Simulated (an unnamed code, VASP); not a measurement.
# Two plane-wave programs on SnO2

File POSCAR:

```
SnO2
1.0
   -2.0000686112      2.0000686112      5.1236788559
    2.0000686112     -2.0000686112      5.1236788559
    2.0000686112      2.0000686112     -5.1236788559
Sn O
2 4
Direct
    0.0000000000      0.0000000000      0.0000000000
    0.7500000000      0.2500000000      0.5000000000
    0.5465225900      0.0465225900      0.5000000000
    0.2034774100      0.2034774100      0.0000000000
    0.9534774100      0.4534774100      0.5000000000
    0.7965225900      0.7965225900      0.0000000000
```

File INCAR.step1:

```
SYSTEM = SnO2
PREC     = Accurate       ! precision mode
ENCUT    = 520            ! plane-wave cutoff, eV
ISMEAR   = 0              ! smearing method
SIGMA    = 0.01           ! smearing width, eV
LREAL    = .False.        ! projectors in reciprocal space
LASPH    = .True.         ! aspherical terms in the spheres
NELM     = 80             ! most SCF steps
NBANDS   = 35             ! bands
GGA      = PE             ! functional
ALGO     = Normal         ! electronic algorithm
EDIFF    = 1E-4           ! SCF threshold, eV
LWAVE    = .True.         ! write WAVECAR
LCHARG   = .False.        ! write CHGCAR
```

Contents of INCAR.step2:

```
SYSTEM = SnO2
PREC     = Accurate       ! precision mode
ENCUT    = 520            ! plane-wave cutoff, eV
EDIFF    = 1E-6           ! SCF threshold, eV
ISMEAR   = 0              ! smearing method
SIGMA    = 0.01           ! smearing width, eV
LREAL    = .False.        ! projectors in reciprocal space
LASPH    = .True.         ! aspherical terms in the spheres
NELM     = 80             ! most SCF steps
ALGO     = Normal         ! electronic algorithm
ISIF     = 2              ! what is computed and relaxed
LWAVE    = .False.        ! write WAVECAR
LCHARG   = .False.        ! write CHGCAR
METAGGA  = R2SCAN         ! meta-GGA
LMIXTAU  = .True.       
NBANDS   = 35             ! bands
ISTART   = 1
```

The input KPOINTS:

```
regular mesh
0
Gamma
  10 10 10
  0 0 0
```

input.yaml

```yaml
crystal:
  lattice:
    - [-2.0000686112, 2.0000686112, 5.1236788559]
    - [2.0000686112, -2.0000686112, 5.1236788559]
    - [2.0000686112, 2.0000686112, -5.1236788559]
  atoms:
    - { symbol: Sn, position: [0.0, 0.0, 0.0] }
    - { symbol: Sn, position: [0.75, 0.25, 0.5] }
    - { symbol: O, position: [0.54652259, 0.04652259, 0.5] }
    - { symbol: O, position: [0.20347741, 0.20347741, 0.0] }
    - { symbol: O, position: [0.95347741, 0.45347741, 0.5] }
    - { symbol: O, position: [0.79652259, 0.79652259, 0.0] }
kpoints:
  mp_grid: { grid: [10, 10, 10] }
  band_path:
    path:
      - [0.0, 0.0, 0.0]
      - [0.0, 0.0, 0.5]
      - [0.25, 0.25, 0.25]
      - [0.0, 0.5, 0.0]
      - [0.5, 0.5, -0.5]
      - [0.2880948261, 0.7119051739, -0.2880948261]
      - [-0.2880948261, 0.2880948261, 0.2880948261]
      - [-0.0761896521, 0.0761896521, 0.5]
      - [0.5, 0.5, -0.0761896521]
      - [0.1875, 0.1875, 0.270833]
    npoints: 1
hamiltonian:
  xc: r2scan
scf:
  occupations: { method: fixed }
  n_extra_bands: 5
output:
  forces: true
  stress: true
  eigenvalues: true
```

Alike in both runs: functional r2SCAN; k mesh 10 × 10 × 10; no spin polarisation.

```csv
,VASP,unnamed code
version,VASP 6.6.1,unnamed code
potentials or method,"VASP PAW PBE potentials, release 64 (Sn_d, O)",unnamed-code PAW
plane-wave cutoff (eV),520,500
occupations,"gaussian, width 0.01 eV",fixed
valence electrons in the cell,52,52
task,single point,band structure
```

|  | VASP | unnamed code | unnamed code less VASP |
| --- | --- | --- | --- |
| gap on the k mesh at the Fermi level (eV) | 2.30 | 2.28 | -0.024 |
| least direct gap on the mesh (eV) | 2.70 | 2.68 | -0.025 |
| pressure (GPa) | 0.1 | -0.9 | -0.98 |
| traceless stress, the component that is largest in VASP (GPa) | -0.27 | -0.53 | -0.258 |
| rms of the force components (eV/Å) | 0.005 | 0.024 | +0.0194 |

VASP's potentials were made for PBE, not for r2SCAN. Atom by atom the forces differ by 0.019 eV/Å (rms over components).

How long it took:

|  | VASP | unnamed code |
| --- | --- | --- |
| wall time | not given | 13 s |
| run on | 1 core | 2 threads |
| processor | AMD EPYC 9R45 (Zen 5) | AMD EPYC 7R13 (Zen 3) |
| launch command | `mpirun -np 1 vasp_std > vasp.out` | `dft run input.yaml --threads 2 --pin off --max-ram 29491MiB --backend cpu --events-out ev --progress --plain --runs-dir out` |

Each time is that of a single run on a host shared with other jobs, which can slow it. A run may also have computed things that aren't shown. The unnamed code was a development build. These times show the scale of the cost.
